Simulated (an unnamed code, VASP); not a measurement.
One calculation of Be3B2, two programs

```xyz
5
Lattice="2.9589 0.0000 0.0000 -1.4795 2.5625 0.0000 0.0000 0.0000 4.6036" Properties=species:S:1:pos:R:3 pbc="T T T"
Be    0.0000    0.0000    0.0000
Be    0.0000    1.7083    2.9693
Be    1.4795    0.8542    1.6343
B     0.0000    1.7083    1.1279
B     1.4795    0.8542    3.4757
```

Alike in both runs: task single point; functional PBE; k mesh 6 × 6 × 4; occupations gaussian, width 0.1 eV; no spin polarisation.

|  | VASP | unnamed code |
| --- | --- | --- |
| version | VASP 6.6.1 | unnamed code |
| potentials or method | VASP PAW PBE potentials, release 64 (Be, B) | scalar-relativistic, plane waves, PAW |
| plane-wave cutoff (eV) | 600 | 420 |
| valence electrons in the cell | 12 | 12 |

|  | VASP | unnamed code | unnamed code less VASP |
| --- | --- | --- | --- |
| gap on the k mesh at the Fermi level (eV) | none | none | - |
| rms of the force components (eV/Å) | 0.632 | 0.629 | -0.0029 |

Atom by atom the forces differ by 0.003 eV/Å (rms over components). A gap of «none» marks a metal or a gap that the smearing closes.

The k mesh is coarse, so the values compare programs but aren't converged.

Run times:

|  | VASP | unnamed code |
| --- | --- | --- |
| wall time | not given | 0.9 s |
| run on | 1 core | 1 thread |
| processor | AMD EPYC 7R13 | Arm Neoverse V1 |
| launch command | `mpirun -np 1 vasp_std > vasp.out` | `dft run input.yaml --threads 1 --pin off --max-ram 2560MiB --backend cpu --events-out ev --progress --plain --runs-dir out` |

Each run was timed once on a host shared with other jobs, which can slow it. A time includes anything else that the run computed. The unnamed code was a development build. These times show the scale of the cost.
